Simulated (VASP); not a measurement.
# Ti in VASP: notebook

Ti is run at these levels: PBE, r2SCANh, PBEsol-based screened hybrid with 25 % exact exchange; tasks: single point.

Program: VASP 6.6.1. These are calculated values, not measurements. Logs are shortened: lines on timing, memory, paths and dates and some standing lists are left out, and cuts for length are marked.

## (1) The cell of the first run

It takes space group Im-3m (No. 229, cubic). Conventional cell: a = 3.346 Å, b = 3.346 Å, c = 3.346 Å, α = 90.00°, β = 90.00°, γ = 90.00°. Ti (site symmetry m-3m) has 14 Ti at 2.90 to 3.35 Å within 3.8 Å.

This isn't the form of Ti at room conditions, which is hcp.

## (2) Single point, PBE

INCAR

```
PREC     = Accurate       # precision mode
ENCUT    = 500            # plane-wave cutoff, eV
EDIFF    = 1E-6           # SCF threshold, eV
ISMEAR   = -1             # smearing method
SIGMA    = 0.05           # smearing width, eV
LREAL    = False          # projectors in reciprocal space
LASPH    = True           # aspherical terms in the spheres
NELM     = 120            # most SCF steps
ALGO     = Normal         # electronic algorithm
ISIF     = 2              # what is computed and relaxed
LWAVE    = False          # write WAVECAR
LCHARG   = False          # write CHGCAR
GGA      = PE             # functional
NBANDS   = 12             # bands
GGA_COMPAT= False
```

KPOINTS

```
Automatic mesh
0
Gamma
  11 11 11
```

POSCAR

```
Ti
1.0
   -1.6731846416      1.6731846416      1.6731846416
    1.6731846416     -1.6731846416      1.6731846416
    1.6731846416      1.6731846416     -1.6731846416
Ti
1
Direct
    0.0000000000      0.0000000000      0.0000000000
```

Potentials or basis: VASP PAW PBE potentials, release 64 (Ti_sv).

Command:

```bash
cat potpaw_PBE.64/Ti_sv/POTCAR > POTCAR
mpirun -np 1 vasp_std > vasp.out
```

OUTCAR:

```text
PREC = Accurate
   ENCUT = 500
   EDIFF = 1E-6
   ISMEAR = -1
   LREAL = False
   LASPH = True
   NELM = 120
   ISIF = 2
   GGA = PE

 ion  position               nearest neighbor table
   1  0.000  0.000  0.000-

  LATTYP: Found a body centered cubic cell.
 ALAT       =     3.3463692832

  Lattice vectors:

 A1 = (  -1.6731846416,   1.6731846416,   1.6731846416)
 A2 = (   1.6731846416,  -1.6731846416,   1.6731846416)
 A3 = (   1.6731846416,   1.6731846416,  -1.6731846416)

Analysis of symmetry for initial positions (statically):
=====================================================================
 Subroutine PRICEL returns:
 Original cell was already a primitive cell.

 Routine SETGRP: Setting up the symmetry group for a
 body centered cubic supercell.

 Subroutine GETGRP returns: Found 48 space group operations
 (whereof 48 operations were pure point group operations)
 out of a pool of 48 trial point group operations.

The static configuration has the point symmetry O_h .

Analysis of symmetry for dynamics (positions and initial velocities):
=====================================================================
 Subroutine PRICEL returns:
 Original cell was already a primitive cell.

 Routine SETGRP: Setting up the symmetry group for a
 body centered cubic supercell.

 Subroutine GETGRP returns: Found 48 space group operations
 (whereof 48 operations were pure point group operations)
 out of a pool of 48 trial point group operations.

The dynamic configuration has the point symmetry O_h .

 Subroutine INISYM returns: Found 48 space group operations
 (whereof 48 operations are pure point group operations),
 and found     1 'primitive' translations

----------------------------------------------------------------------------------------

                                     Primitive cell

  volume of cell :      18.7366

  direct lattice vectors                    reciprocal lattice vectors
    -1.673184642  1.673184642  1.673184642     0.000000000  0.298831335  0.298831335
     1.673184642 -1.673184642  1.673184642     0.298831335  0.000000000  0.298831335
     1.673184642  1.673184642 -1.673184642     0.298831335  0.298831335  0.000000000

  length of vectors
     2.898040810  2.898040810  2.898040810     0.422611327  0.422611327  0.422611327

  position of ions in fractional coordinates (direct lattice)
     0.000000000  0.000000000  0.000000000
[... 81 lines left out ...]
   NFREE  =      0    steps in history (QN), initial steepest desc. (CG)
   ISIF   =      2    stress and relaxation
   ISYM   =      2    0-nonsym 1-usesym 2-fastsym
   POTIM  = 0.5000    time-step for ionic-motion
   TEBEG  =    0.0;   TEEND  =   0.0 temperature during run
   PSTRESS=    0.0 pullay stress
   NELECT =      12.0000    total number of electrons
   NUPDOWN=      -1.0000    fix difference up-down
   EMIN   =  10.00;   EMAX   =-10.00  energy-range for DOS
   EFERMI =   0.00;   METHOD = LEGACY
   ISMEAR =    -1;   SIGMA  =   0.05  broadening in eV -4-tet -1-fermi 0-gaus
   EFERMI_NEDOS =   21; number of points for ismear=-14 and -15
   IALGO  =     38    algorithm
   IMIX   =      4    mixing-type and parameters
     AMIX     =   0.40;   BMIX     =  1.00
     AMIX_MAG =   1.60;   BMIX_MAG =  1.00
  volume/ion in A,a.u.               =      18.74       126.44
  Fermi-wavevector in a.u.,A,eV,Ry     =   1.411144  2.666676 27.093660  1.991328
  Thomas-Fermi vector in A             =   2.533026
   LORBIT       =      0    0 simple, 1 ext, 2 COOP (PROOUT), +10 PAW based schemes
   GGA     = PE    functional components
   LHFCALC =     F    Hartree Fock is set to
   AEXX    =    0.0000 exact exchange contribution
   IVDW    =     0    specifies the selected vdW correction
   LEPSILON=     F    determine dielectric tensor
   LRPA    =     F    only Hartree local field effects (RPA)
 non-spin polarized calculation
  energy-cutoff  :      500.00
  volume of cell :       18.74
 maximum number of plane-waves:       486
 NGX is ok and might be reduce to    24

 number of electron      12.0000002 magnetization

 Free energy of the ion-electron system (eV)
  ---------------------------------------------------
  ext. energy  EPLUGINS =         0.00000000
  ---------------------------------------------------
  free energy    TOTEN  =        -7.69441952 eV

  energy without entropy =       -7.66967362  energy(sigma->0) =       -7.68204657

 E-fermi :   7.3203     XC(G=0): -11.1421

 val. band max:        7.3096737492   @ k =  -0.3636  -0.4545   0.0909
 cond. band min:       7.3275458423   @ k =   0.1818   0.0909   0.0909
 fundamental gap:      0.0178720931
 Fermi energy:         7.3203266519

 k-point     1 :       0.0000    0.0000    0.0000
  band No.  band energies     occupation
      1     -49.3597      2.00000
      2     -25.2940      2.00000
      3     -25.2940      2.00000
      4     -25.2940      2.00000
      5       1.5429      2.00000
      6       8.2417      0.00000
      7       8.2417      0.00000
      8       8.2417      0.00000
      9       9.8395      0.00000
     10       9.8395      0.00000
     11      24.1968      0.00000
     12      24.1968      0.00000
[... 331 lines left out ...]
 k-point    24 :       0.3636    0.1818    0.0909
  band No.  band energies     occupation
      1     -49.2589      2.00000
      2     -25.7220      2.00000
      3     -25.5273      2.00000
      4     -25.3763      2.00000
      5       5.9617      2.00000
      6       6.7915      1.99995
      7       7.2942      1.25530
      8       9.9924      0.00000
      9      10.1657      0.00000
     10      13.1072      0.00000
     11      15.1586      0.00000
     12      17.7012      0.00000

 [... further k-points ...]

------------------------ aborting loop because EDIFF is reached ----------------------------------------

  FORCE on cell =-STRESS in cart. coord.  units (eV):
  Direction    XX          YY          ZZ          XY          YZ          ZX
  --------------------------------------------------------------------------------------
  -------------------------------------------------------------------------------------
  Total       -0.9085327     -0.9085327     -0.9085327      0.0000000      0.0000000     -0.0000000
  in kB      -77.6889994    -77.6889994    -77.6889994      0.0000000      0.0000000     -0.0000000
  external PRESSURE =     -77.6889994 kB  Pullay stress =       0.0000000 kB

 VOLUME and BASIS-vectors are now :
 -----------------------------------------------------------------------------
  energy-cutoff  :      500.00
  volume of cell :       18.74
      direct lattice vectors                 reciprocal lattice vectors
    -1.673184642  1.673184642  1.673184642     0.000000000  0.298831335  0.298831335
     1.673184642 -1.673184642  1.673184642     0.298831335  0.000000000  0.298831335
     1.673184642  1.673184642 -1.673184642     0.298831335  0.298831335  0.000000000

 POSITION                                       TOTAL-FORCE (eV/Angst)
 -----------------------------------------------------------------------------------
      0.00000      0.00000      0.00000         0.000000      0.000000     -0.000000
 -----------------------------------------------------------------------------------
    total drift:                               -0.000000      0.000000      0.000000

  FREE ENERGIE OF THE ION-ELECTRON SYSTEM (eV)
  ---------------------------------------------------
  free  energy   TOTEN  =        -7.6944195241 eV

  energy  without entropy=       -7.6696736237  energy(sigma->0) =       -7.68204657
```

stdout:

```text
POSCAR found type information on POSCAR Ti
 POSCAR found :  1 types and       1 ions
 scaLAPACK will be used
 LDA part: xc-table for (Slater+PW92), standard interpolation
 POSCAR, INCAR and KPOINTS ok, starting setup
 FFT: planning ... GRIDC
 FFT: planning ... GRID_SOFT
 FFT: planning ... GRID
 WAVECAR not read
 entering main loop
```

Wall time 8 s (1 thread of Intel Xeon Platinum 8488C (Sapphire Rapids), shared host); peak memory 0.14 GiB.

Results:

* Free energy: -7.6944 eV
* Pressure: -7.8 GPa
* Band gap on the k mesh: zero (bands 6 and 7 overlap by 1.46 eV)

Levels at points of the mesh, in eV from the Fermi level:
```
           k point  band 4  band 5  band 6  band 7  band 8  band 9
(0.00, 0.00, 0.00)  -32.61   -5.78    0.92    0.92    0.92    2.52
```

Caveat: the cell stands under tension.

## (3) Single point, PBE (the cell strained at random)

INCAR

```
SYSTEM = Ti
  PREC = Accurate
  ENCUT = 500
  EDIFF = 1E-6
  ISMEAR = -1
  SIGMA = 0.05
  LREAL = .FALSE.
  LASPH = .TRUE.
  NELM = 120
  ALGO = Normal
  ISIF = 2
  LWAVE = .FALSE.
  LCHARG = .TRUE.
  GGA = PE
  LELF = .TRUE.
  LVHAR = .TRUE.
  NBANDS = 12
  GGA_COMPAT = .FALSE.
```

KPOINTS

```
Automatic mesh
0
G
  11 11 11
  0 0 0
```

POSCAR

```
Ti
1.0
   -1.6651410000      1.6614080000      1.5991130000
    1.6803890000     -1.7050710000      1.6580240000
    1.6045370000      1.6444670000     -1.6427760000
Ti
1
Direct
   -0.0072040000      0.0071160000      0.0068240000
```

Potentials or basis: VASP PAW PBE potentials, release 64 (Ti_sv).

Command:

```bash
cat potpaw_PBE.64/Ti_sv/POTCAR > POTCAR
mpirun -np 1 vasp_std > vasp.out
```

OUTCAR:

```text
SYSTEM = Ti
   PREC = Accurate
   ENCUT = 500
   EDIFF = 1E-6
   ISMEAR = -1
   LREAL = .FALSE.
   LASPH = .TRUE.
   NELM = 120
   ISIF = 2
   GGA = PE

 ion  position               nearest neighbor table
   1  0.993  0.007  0.007-

  LATTYP: Found a triclinic cell.
 ALAT       =     7.3843516934
 B/A-ratio  =     0.6369194304
 C/A-ratio  =     0.3780283010
 COS(alpha) =     0.0068240154
 COS(beta)  =     0.2572403091
 COS(gamma) =     0.9507245948

  Lattice vectors:

[... 542 lines left out ...]
     11      18.9561      0.00000
     12      19.6002      0.00000

 [... further k-points ...]

------------------------ aborting loop because EDIFF is reached ----------------------------------------

  FORCE on cell =-STRESS in cart. coord.  units (eV):
  Direction    XX          YY          ZZ          XY          YZ          ZX
  --------------------------------------------------------------------------------------
  -------------------------------------------------------------------------------------
  Total       -0.2967078     -0.2548090     -0.3431501      0.1438856      0.1085077     -0.0646423
  in kB      -26.8938974    -23.0961513    -31.1034770     13.0419364      9.8352524     -5.8592420
  external PRESSURE =     -27.0311753 kB  Pullay stress =       0.0000000 kB

 VOLUME and BASIS-vectors are now :
 -----------------------------------------------------------------------------
  energy-cutoff  :      500.00
  volume of cell :       17.68
      direct lattice vectors                 reciprocal lattice vectors
    -1.665141000  1.661408000  1.599113000     0.004213830  0.306678065  0.311109490
     1.680389000 -1.705071000  1.658024000     0.303178768  0.009595893  0.305727427
     1.604537000  1.644467000 -1.642776000     0.310094659  0.308211894  0.002680002

 POSITION                                       TOTAL-FORCE (eV/Angst)
 -----------------------------------------------------------------------------------
     -1.63024      1.64853      1.58818         0.000000      0.000000     -0.000000
 -----------------------------------------------------------------------------------
    total drift:                               -0.000007      0.000007     -0.000010

  FREE ENERGIE OF THE ION-ELECTRON SYSTEM (eV)
  ---------------------------------------------------
  free  energy   TOTEN  =        -7.7258021279 eV

  energy  without entropy=       -7.7049689246  energy(sigma->0) =       -7.71538553
```

OSZICAR:

```text
N       E                     dE             d eps       ncg     rms          rms(c)
DAV:   1     0.844885816834E+02    0.84489E+02   -0.63029E+03 16028   0.117E+03
DAV:   2    -0.449464373197E+01   -0.88983E+02   -0.86663E+02 16380   0.293E+02
DAV:   3    -0.869807352870E+01   -0.42034E+01   -0.41514E+01 22284   0.646E+01
DAV:   4    -0.879243572109E+01   -0.94362E-01   -0.94261E-01 17824   0.840E+00
DAV:   5    -0.879482093905E+01   -0.23852E-02   -0.23852E-02 18672   0.117E+00    0.815E+00
DAV:   6    -0.771860340970E+01    0.10762E+01   -0.25797E+00 17324   0.226E+01    0.203E+00
DAV:   7    -0.771654746437E+01    0.20559E-02   -0.69400E-02 19020   0.272E+00    0.124E+00
DAV:   8    -0.772534533372E+01   -0.87979E-02   -0.34162E-02 16540   0.212E+00    0.102E-01
DAV:   9    -0.772578928892E+01   -0.44396E-03   -0.22731E-03 19324   0.463E-01    0.717E-02
DAV:  10    -0.772582526352E+01   -0.35975E-04   -0.19147E-04 16536   0.154E-01    0.139E-02
DAV:  11    -0.772580231063E+01    0.22953E-04   -0.18078E-05 18660   0.666E-02    0.103E-02
DAV:  12    -0.772580212787E+01    0.18276E-06   -0.23159E-06 16452   0.187E-02
   1 F= -.77258021E+01 E0= -.77153855E+01  d E =-.208332E-01
```

Run time: 66 s. Hardware: 1 thread of Intel Xeon Platinum 8488C (Sapphire Rapids), shared host; peak memory 0.24 GiB.

What came out:

```
Free energy            : -7.7258 eV
Pressure               : -2.7 GPa
Band gap on the k mesh : zero (bands 6 and 7 overlap by 1.45 eV)
```

Stress tensor (GPa, compression positive):
```
-2.69  1.30 -0.59
 1.30 -2.31  0.98
-0.59  0.98 -3.11
```

Caveat: the cell differs from its parent crystal (the cell strained at random).

## (4) Single point, r2SCANh

This run uses another cell than the first one, of 17.68 Å³/atom.

POSCAR

```
Ti
1.0
   -1.6410000000      1.6410000000      1.6410000000
    1.6410000000     -1.6410000000      1.6410000000
    1.6410000000      1.6410000000     -1.6410000000
Ti
1
Direct
    0.0000000000      0.0000000000      0.0000000000
```

INCAR.step1

```
PREC = Accurate
ENCUT = 520
EDIFF = 1E-5
ISMEAR = -1
SIGMA = 0.05
LREAL = False
LASPH = True
NELM = 80
ALGO = Normal
ISIF = 2
LWAVE = True
LCHARG = False
GGA = PE
NBANDS = 12
```

INCAR.step2

```
PREC = Accurate
ENCUT = 520
EDIFF = 1E-6
ISMEAR = -1
SIGMA = 0.05
LREAL = False
LASPH = True
NELM = 80
ALGO = Normal
ISIF = 2
LWAVE = False
LCHARG = False
METAGGA = R2SCAN
LHFCALC = True
AEXX = 0.1
LMIXTAU = True
PRECFOCK = Normal
ISTART = 1
NBANDS = 12
```

KPOINTS

```
Automatic mesh
0
Gamma
  6 6 6
```

Command:

```bash
cat potpaw_PBE.64/Ti_sv/POTCAR > POTCAR
cp INCAR.step1 INCAR
mpirun -np 1 vasp_std > vasp.out
cp INCAR.step2 INCAR
mpirun -np 1 vasp_std > vasp.out
```

Run time: 17 min. Hardware: 1 thread of Oxide Virtual Turin-like, shared host; peak memory 0.12 GiB.

It converged, with:

```yaml
Free_energy: -13.3310 eV
Pressure: -1.7 GPa
Band_gap_on_the_k_mesh: zero (bands 6 and 7 overlap by 2.41 eV)
```

Levels at points of the mesh, in eV from the Fermi level:
```
           k point  band 4  band 5  band 6  band 7  band 8  band 9
(0.00, 0.00, 0.00)  -35.15   -6.88    1.51    1.51    1.51    3.23
(0.50, 0.00, 0.00)  -35.15   -2.90   -0.39    0.94    3.23    3.53
(0.50, 0.50, 0.50)  -35.60   -2.61   -2.61    4.49    4.49    4.49
```

Caveat: the k points lie up to 0.45 Å⁻¹ apart, too coarse for converged energies and pressures of a metal; the PAW data sets were made with another functional, which shifts forces and pressure a little.

[end of part 1 of 2]

The gap in the log of VASP goes by the Fermi energy; the results here count the filled bands.